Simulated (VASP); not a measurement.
## Co: single point with PBE

Crystal: Co.

```
CELL_PARAMETERS angstrom
2.48840 0.00000 0.00000
-1.24420 2.15502 0.00000
0.00000 0.00000 6.10010
ATOMIC_POSITIONS crystal
Co 0.00000 0.00000 0.00000
Co 0.33333 0.66667 0.33333
Co 0.66667 0.33333 0.66667
```

This isn't the form of Co at room conditions, which is hcp.

```json
{
 "Program": "VASP 6.6.1",
 "Task": "single point",
 "Functional": "PBE",
 "Potentials or basis": "VASP PAW PBE potentials, release 64 (Co)",
 "Cutoff": "520 eV",
 "k mesh": "18 × 18 × 7",
 "Occupations": "gaussian, width 0.1 eV",
 "Spin": "collinear spin, ferromagnetic start",
 "Starting moments": "[1.84, 1.84, 1.84] μB",
 "Dipole correction": "no",
 "Further INCAR settings": "ALGO = Normal; EDIFF = 1e-06; NBANDS = 24"
}
```

* Pressure: -0.8 GPa
* Net moment: 4.91 μB per cell
* Site moments: Co +1.66 μB
* Valence electrons inside the program's atomic spheres: Co 8.26

Levels at points of the mesh, in eV from the Fermi level:
Spin up:
```tsv
k point	band 14	band 15	band 16	band 17	band 18	band 19
(0.00, 0.00, 0.00)	-1.69	-1.20	-1.20	-1.20	-1.20	10.76
(0.50, 0.00, 0.00)	-0.54	-0.54	1.71	1.71	2.50	7.16
```
Spin down:
```csv
k point,band 8,band 9,band 10,band 11,band 12,band 13,band 14,band 15
"(0.00, 0.00, 0.00)",-1.14,-0.99,-0.99,-0.99,-0.99,0.30,0.30,0.69
"(0.50, 0.00, 0.00)",-1.30,-0.65,-0.65,1.14,1.14,1.17,1.28,1.28
```

Wall time 2.3 min on 1 thread of Intel(R) Xeon(R) 6975P-C (Granite Rapids), with other jobs on the host, peak memory 0.35 GiB.
